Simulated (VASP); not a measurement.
# ErC (F-43m) in VASP: single point with PBE

Aim: the single point of ErC with PBE.

Everything below comes from runs of VASP 6.6.1. Logs are shortened: lines on timing, memory, paths and dates and some standing lists are left out, and cuts for length are marked.

### 1 The cell of the first run

It takes space group F-43m (No. 216, cubic). Conventional cell: a = 5.357 Å, b = 5.357 Å, c = 5.357 Å, α = 90.00°, β = 90.00°, γ = 90.00°. Within 3.1 Å of Er (site symmetry -43m) lie 4 C at 2.32 Å. Within 3.1 Å of C (site symmetry -43m) lie 4 Er at 2.32 Å.

### 2 Single point, PBE

Contents of INCAR:

```
SYSTEM = ErC
PREC     = Accurate       ! precision mode
ENCUT    = 800            ! plane-wave cutoff, eV
EDIFF    = 1E-6           ! SCF threshold, eV
ISMEAR   = 0              ! smearing method
SIGMA    = 0.05           ! smearing width, eV
LREAL    = .FALSE.        ! projectors in reciprocal space
LASPH    = .TRUE.         ! aspherical terms in the spheres
NELM     = 300            ! most SCF steps
ALGO     = All            ! electronic algorithm
ISIF     = 2              ! what is computed and relaxed
LWAVE    = .FALSE.        ! write WAVECAR
LCHARG   = .TRUE.         ! write CHGCAR
GGA      = PE             ! functional
LVHAR    = .TRUE.       
NBANDS   = 20             ! bands
GGA_COMPAT= .FALSE.      
LMAXMIX  = 6              ! l up to which the mixer works
ISEARCH  = 1            
KPAR     = 4
```

Contents of KPOINTS:

```
regular mesh
0
G
  12 12 12
  0 0 0
```

Contents of POSCAR:

```
ErC
1.0
    0.0000000000      2.6782677765      2.6782677765
    2.6782677765      0.0000000000      2.6782677765
    2.6782677765      2.6782677765      0.0000000000
Er C
1 1
Direct
    0.0000000000      0.0000000000      0.0000000000
    0.2500000000      0.2500000000      0.2500000000
```

Potentials or basis: VASP PAW PBE potentials, release 64 (Er, C).

The run is started by

```
$ cat potpaw_PBE.64/Er/POTCAR potpaw_PBE.64/C/POTCAR > POTCAR
$ mpirun -np 4 vasp_std > vasp.out
```

OUTCAR:

```text
SYSTEM = ErC
   PREC = Accurate
   ENCUT = 800
   EDIFF = 1E-6
   ISMEAR = 0
   LREAL = .FALSE.
   LASPH = .TRUE.
   NELM = 300
   ISIF = 2
   GGA = PE

 ion  position               nearest neighbor table
   1  0.000  0.000  0.000-   2 2.32   2 2.32   2 2.32   2 2.32
   2  0.250  0.250  0.250-   1 2.32   1 2.32   1 2.32   1 2.32

  LATTYP: Found a face centered cubic cell.
 ALAT       =     5.3565355530

  Lattice vectors:

 A1 = (   0.0000000000,   2.6782677765,   2.6782677765)
 A2 = (   2.6782677765,   0.0000000000,   2.6782677765)
 A3 = (   2.6782677765,   2.6782677765,   0.0000000000)

Analysis of symmetry for initial positions (statically):
=====================================================================
 Subroutine PRICEL returns:
 Original cell was already a primitive cell.

 Routine SETGRP: Setting up the symmetry group for a
 face centered cubic supercell.

 Subroutine GETGRP returns: Found 24 space group operations
 (whereof 24 operations were pure point group operations)
 out of a pool of 48 trial point group operations.

The static configuration has the point symmetry T_d .

Analysis of symmetry for dynamics (positions and initial velocities):
=====================================================================
 Subroutine PRICEL returns:
 Original cell was already a primitive cell.

 Routine SETGRP: Setting up the symmetry group for a
 face centered cubic supercell.

 Subroutine GETGRP returns: Found 24 space group operations
 (whereof 24 operations were pure point group operations)
 out of a pool of 48 trial point group operations.

The dynamic configuration has the point symmetry T_d .

 Subroutine INISYM returns: Found 24 space group operations
 (whereof 24 operations are pure point group operations),
 and found     1 'primitive' translations

----------------------------------------------------------------------------------------

                                     Primitive cell

  volume of cell :      38.4231

  direct lattice vectors                    reciprocal lattice vectors
     0.000000000  2.678267776  2.678267776    -0.186687830  0.186687830  0.186687830
     2.678267776  0.000000000  2.678267776     0.186687830 -0.186687830  0.186687830
     2.678267776  2.678267776  0.000000000     0.186687830  0.186687830 -0.186687830

  length of vectors
     3.787642613  3.787642613  3.787642613     0.323352807  0.323352807  0.323352807

  position of ions in fractional coordinates (direct lattice)
     0.000000000  0.000000000  0.000000000
     0.250000000  0.250000000  0.250000000

  ion indices of the primitive-cell ions
   primitive index   ion index
                 1           1
                 2           2

----------------------------------------------------------------------------------------

 KPOINTS: regular mesh

Automatic generation of k-mesh.
 Grid dimensions read from file:
 generate k-points for:   12   12   12

 Generating k-lattice:

  Cartesian coordinates                     Fractional coordinates (reciprocal lattice)
    -0.015557319  0.015557319  0.015557319     0.083333333  0.000000000  0.000000000
     0.015557319 -0.015557319  0.015557319     0.000000000  0.083333333  0.000000000
     0.015557319  0.015557319 -0.015557319     0.000000000  0.000000000  0.083333333

  Length of vectors
     0.026946067  0.026946067  0.026946067

  Shift w.r.t. Gamma in fractional coordinates (k-lattice)
     0.000000000  0.000000000  0.000000000

 Subroutine IBZKPT returns following result:
 ===========================================

 Found     72 irreducible k-points:

 Following reciprocal coordinates:
            Coordinates               Weight
  0.000000  0.000000  0.000000      1.000000
  0.083333  0.000000  0.000000      8.000000
  0.166667  0.000000  0.000000      8.000000
  0.250000  0.000000  0.000000      8.000000
  0.333333  0.000000  0.000000      8.000000
  0.416667  0.000000  0.000000      8.000000
[... 16 lines left out ...]
  0.500000  0.166667  0.000000     24.000000
 -0.416667  0.166667  0.000000     24.000000
 [... further k-points ...]
   k-points           NKPTS =     72   k-points in BZ     NKDIM =     72   number of bands    NBANDS=     20
   number of dos      NEDOS =    301   number of ions     NIONS =      2
   total plane-waves  NPLWV =  46656
   dimension x,y,z NGX =    36 NGY =   36 NGZ =   36
   dimension x,y,z NGXF=    72 NGYF=   72 NGZF=   72
   ions per type =               1   1
   NGX,Y,Z   is equivalent  to a cutoff of  15.80, 15.80, 15.80 a.u.
   NGXF,Y,Z  is equivalent  to a cutoff of  31.60, 31.60, 31.60 a.u.
 SYSTEM =  ErC
   PREC   = accura    normal or accurate (medium, high low for compatibility)
   ISTART =      0    job   : 0-new  1-cont  2-samecut
   ICHARG =      2    charge: 1-file 2-atom 10-const
   ISPIN  =      1    spin polarized calculation?
   LNONCOLLINEAR =      F non collinear calculations
   LSORBIT =      F    spin-orbit coupling
   LASPH  =      T    aspherical Exc in radial PAW
   ENCUT  =  800.0 eV  58.80 Ry    7.67 a.u.   8.74  8.74  8.74*2*pi/ulx,y,z
   NELM   =    300;   NELMIN=  2; NELMDL= -5     # of ELM steps
   EDIFF  = 0.1E-05   stopping-criterion for ELM
   LREAL  =      F    real-space projection
   EDIFFG = 0.1E-04   stopping-criterion for IOM
   NSW    =      0    number of steps for IOM
   IBRION =     -1    ionic relax: 0-MD 1-quasi-New 2-CG
   NFREE  =      0    steps in history (QN), initial steepest desc. (CG)
   ISIF   =      2    stress and relaxation
   ISYM   =      2    0-nonsym 1-usesym 2-fastsym
   POTIM  = 0.5000    time-step for ionic-motion
   TEBEG  =    0.0;   TEEND  =   0.0 temperature during run
   PSTRESS=    0.0 pullay stress
   NELECT =      26.0000    total number of electrons
   NUPDOWN=      -1.0000    fix difference up-down
   EMIN   =  10.00;   EMAX   =-10.00  energy-range for DOS
   EFERMI =   0.00;   METHOD = LEGACY
   ISMEAR =     0;   SIGMA  =   0.05  broadening in eV -4-tet -1-fermi 0-gaus
   EFERMI_NEDOS =   21; number of points for ismear=-14 and -15
   IALGO  =     58    algorithm
   IMIX   =      4    mixing-type and parameters
     AMIX     =   0.40;   BMIX     =  1.00
     AMIX_MAG =   1.60;   BMIX_MAG =  1.00
  volume/ion in A,a.u.               =      19.21       129.65
  Fermi-wavevector in a.u.,A,eV,Ry     =   1.437260  2.716027 28.105770  2.065716
  Thomas-Fermi vector in A             =   2.556357
   LORBIT       =      0    0 simple, 1 ext, 2 COOP (PROOUT), +10 PAW based schemes
   GGA     = PE    functional components
   LHFCALC =     F    Hartree Fock is set to
   AEXX    =    0.0000 exact exchange contribution
   IVDW    =     0    specifies the selected vdW correction
   LEPSILON=     F    determine dielectric tensor
   LRPA    =     F    only Hartree local field effects (RPA)
 non-spin polarized calculation
 Gauss-broadening in eV      SIGMA  =   0.05
  energy-cutoff  :      800.00
  volume of cell :       38.42
 maximum number of plane-waves:      1996
   NGX = 17   NGY = 17   NGZ = 17

 number of electron      26.0000003 magnetization

 Free energy of the ion-electron system (eV)
  ---------------------------------------------------
  ext. energy  EPLUGINS =         0.00000000
  ---------------------------------------------------
  free energy    TOTEN  =       -11.89413231 eV

  energy without entropy =      -11.89110264  energy(sigma->0) =      -11.89261747

 E-fermi :   1.5595     XC(G=0): -10.2714

 val. band max:        1.5548974646   @ k =  -0.2500   0.2500   0.0000
 cond. band min:       1.5780558490   @ k =   0.0000   0.0000   0.0000
 fundamental gap:      0.0231583844
 Fermi energy:         1.5594654777

 k-point     1 :       0.0000    0.0000    0.0000
  band No.  band energies     occupation
      1     -45.7814      2.00000
      2     -19.8754      2.00000
      3     -19.8754      2.00000
      4     -19.8754      2.00000
      5      -7.9379      2.00000
      6       0.2356      2.00000
[... 12 lines left out ...]
     19      11.1181      0.00000
     20      11.1181      0.00000

 k-point     2 :       0.0833    0.0000    0.0000
  band No.  band energies     occupation
      1     -45.7800      2.00000
      2     -19.9095      2.00000
      3     -19.8797      2.00000
      4     -19.8797      2.00000
      5      -7.8486      2.00000
      6       0.1144      2.00000
[... 12 lines left out ...]
     19      11.0113      0.00000
     20      11.3403      0.00000

 k-point     3 :       0.1667    0.0000    0.0000
  band No.  band energies     occupation
      1     -45.7762      2.00000
      2     -20.0011      2.00000
      3     -19.8915      2.00000
      4     -19.8915      2.00000
      5      -7.6085      2.00000
      6      -0.1224      2.00000
[... 12 lines left out ...]
     19      10.6000      0.00000
     20      11.7224      0.00000

 k-point     4 :       0.2500    0.0000    0.0000
  band No.  band energies     occupation
      1     -45.7710      2.00000
      2     -20.1223      2.00000
      3     -19.9076      2.00000
      4     -19.9076      2.00000
      5      -7.2920      2.00000
      6      -0.2827      2.00000
[... 12 lines left out ...]
     19      10.2510      0.00000
     20      11.7778      0.00000

 k-point     5 :       0.3333    0.0000    0.0000
  band No.  band energies     occupation
      1     -45.7658      2.00000
      2     -20.2394      2.00000
      3     -19.9236      2.00000
      4     -19.9236      2.00000
      5      -6.9945      2.00000
      6      -0.2772      2.00000
[... 12 lines left out ...]
     19       9.5187      0.00000
     20      11.1532      0.00000

 k-point     6 :       0.4167    0.0000    0.0000
  band No.  band energies     occupation
      1     -45.7620      2.00000
      2     -20.3227      2.00000
      3     -19.9353      2.00000
      4     -19.9353      2.00000
      5      -6.7929      2.00000
      6      -0.1564      2.00000
[... 12 lines left out ...]
     19       8.7579      0.00000
     20      10.3489      0.00000

 k-point     7 :       0.5000    0.0000    0.0000
  band No.  band energies     occupation
      1     -45.7606      2.00000
      2     -20.3527      2.00000
      3     -19.9395      2.00000
      4     -19.9395      2.00000
      5      -6.7232      2.00000
      6      -0.0824      2.00000
[... 12 lines left out ...]
     19       8.4881      0.00000
     20       9.9222      0.00000
[... 277 lines left out ...]
 k-point    20 :       0.2500    0.1667    0.0000
  band No.  band energies     occupation
      1     -45.7706      2.00000
      2     -20.0813      2.00000
      3     -19.9361      2.00000
      4     -19.9343      2.00000
      5      -7.2526      2.00000
      6      -0.5540      2.00000
[... 12 lines left out ...]
     19      10.9172      0.00000
     20      11.4970      0.00000

 k-point    21 :       0.3333    0.1667    0.0000
  band No.  band energies     occupation
      1     -45.7658      2.00000
      2     -20.1780      2.00000
      3     -19.9571      2.00000
      4     -19.9533      2.00000
      5      -6.9705      2.00000
      6      -0.5845      2.00000
[... 12 lines left out ...]
     19      10.4317      0.00000
     20      10.9316      0.00000

 k-point    22 :       0.4167    0.1667    0.0000
  band No.  band energies     occupation
      1     -45.7615      2.00000
      2     -20.2614      2.00000
      3     -19.9843      2.00000
      4     -19.9637      2.00000
      5      -6.7308      2.00000
      6      -0.4387      2.00000
[... 12 lines left out ...]
     19      10.1285      0.00000
     20      10.2651      0.00000

 k-point    23 :       0.5000    0.1667    0.0000
  band No.  band energies     occupation
      1     -45.7589      2.00000
      2     -20.3104      2.00000
      3     -20.0090      2.00000
      4     -19.9647      2.00000
      5      -6.5906      2.00000
      6      -0.1875      2.00000
[... 12 lines left out ...]
     19       9.9554      0.00000
     20      10.2657      0.00000

 k-point    24 :      -0.4167    0.1667    0.0000
  band No.  band energies     occupation
      1     -45.7585      2.00000
      2     -20.3143      2.00000
      3     -20.0236      2.00000
      4     -19.9559      2.00000
      5      -6.5735      2.00000
      6      -0.0133      2.00000
[... 12 lines left out ...]
     19       9.9348      0.00000
     20      10.7064      0.00000

 [... further k-points ...]

------------------------ aborting loop because EDIFF is reached ----------------------------------------

  FORCE on cell =-STRESS in cart. coord.  units (eV):
  Direction    XX          YY          ZZ          XY          YZ          ZX
  --------------------------------------------------------------------------------------
  -------------------------------------------------------------------------------------
  Total       -0.4210072     -0.4210072     -0.4210072      0.0000000     -0.0000000     -0.0000000
  in kB      -17.5552927    -17.5552927    -17.5552927      0.0000000     -0.0000000     -0.0000000
  external PRESSURE =     -17.5552927 kB  Pullay stress =       0.0000000 kB

 VOLUME and BASIS-vectors are now :
 -----------------------------------------------------------------------------
  energy-cutoff  :      800.00
  volume of cell :       38.42
      direct lattice vectors                 reciprocal lattice vectors
     0.000000000  2.678267776  2.678267776    -0.186687830  0.186687830  0.186687830
     2.678267776  0.000000000  2.678267776     0.186687830 -0.186687830  0.186687830
     2.678267776  2.678267776  0.000000000     0.186687830  0.186687830 -0.186687830

 POSITION                                       TOTAL-FORCE (eV/Angst)
 -----------------------------------------------------------------------------------
      0.00000      0.00000      0.00000        -0.000000     -0.000000      0.000000
      1.33913      1.33913      1.33913         0.000000      0.000000      0.000000
 -----------------------------------------------------------------------------------
    total drift:                                0.000000      0.000000      0.000000

  FREE ENERGIE OF THE ION-ELECTRON SYSTEM (eV)
  ---------------------------------------------------
  free  energy   TOTEN  =       -11.8941323086 eV

  energy  without entropy=      -11.8911024795  energy(sigma->0) =      -11.89261739
```

Wall time 7.3 min (4 MPI ranks of AMD EPYC 7R43 (Zen 3), shared host); peak memory 0.35 GiB.

What came out:

| Item | Value |
| --- | --- |
| Free energy | -11.8941 eV |
| Pressure | -1.8 GPa |
| Band gap on the k mesh | zero (bands 13 and 14 overlap by 0.02 eV) |

Caveat: spin-orbit coupling is left out, which moves the levels of the heavy elements; semilocal functionals describe open f shells poorly, which spoils levels, moments and volumes. Spin polarisation is off, so any magnetic state and its effect on volume and gap are missing.

The gap in the log of VASP goes by the Fermi energy; the results here count the filled bands.